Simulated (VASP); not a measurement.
Here is a VASP 6.6.1 calculation.

The input INCAR:

```
SYSTEM = Cl
PREC     = Accurate       ! precision mode
ENCUT    = 520            ! plane-wave cutoff, eV
EDIFF    = 1E-8           ! SCF threshold, eV
ISMEAR   = -1             ! smearing method
SIGMA    = 0.05           ! smearing width, eV
LREAL    = .FALSE.        ! projectors in reciprocal space
LASPH    = .TRUE.         ! aspherical terms in the spheres
NELM     = 80             ! most SCF steps
ALGO     = Normal         ! electronic algorithm
ISIF     = 2              ! what is computed and relaxed
LWAVE    = .FALSE.        ! write WAVECAR
LCHARG   = .FALSE.        ! write CHGCAR
GGA      = PE             ! functional
LEFG     = .TRUE.       
NBANDS   = 10             ! bands
```

The input KPOINTS:

```
regular mesh
0
G
  18 18 18
  0 0 0
```

POSCAR

```
Cl
1.0
    2.8604578128      0.0000000000      0.0000000000
    0.0000000000      2.8604578128      0.0000000000
    0.0000000000      0.0000000000      2.8604578128
Cl
1
Direct
    0.0000000000      0.0000000000      0.0000000000
```

Potentials or basis: VASP PAW PBE potentials, release 64 (Cl).

Launch:

```bash
$ cat potpaw_PBE.64/Cl/POTCAR > POTCAR
$ mpirun -np 1 vasp_std > vasp.out
```

Question: What does it give for the band gap on the k mesh?

Answer: Zero (an odd number of electrons rules out a gap without spin polarisation).

Question: What does it give for the pressure?

Answer: -0.1 GPa.

Caveat: an odd number of electrons without spin polarisation forces a metal; a magnetic or distorted state may lie lower.

Timing: the VASP run behind this took 24 s (wall time) on one MPI rank of virtual AMD Turin. The host was shared with other jobs, which can slow a run.
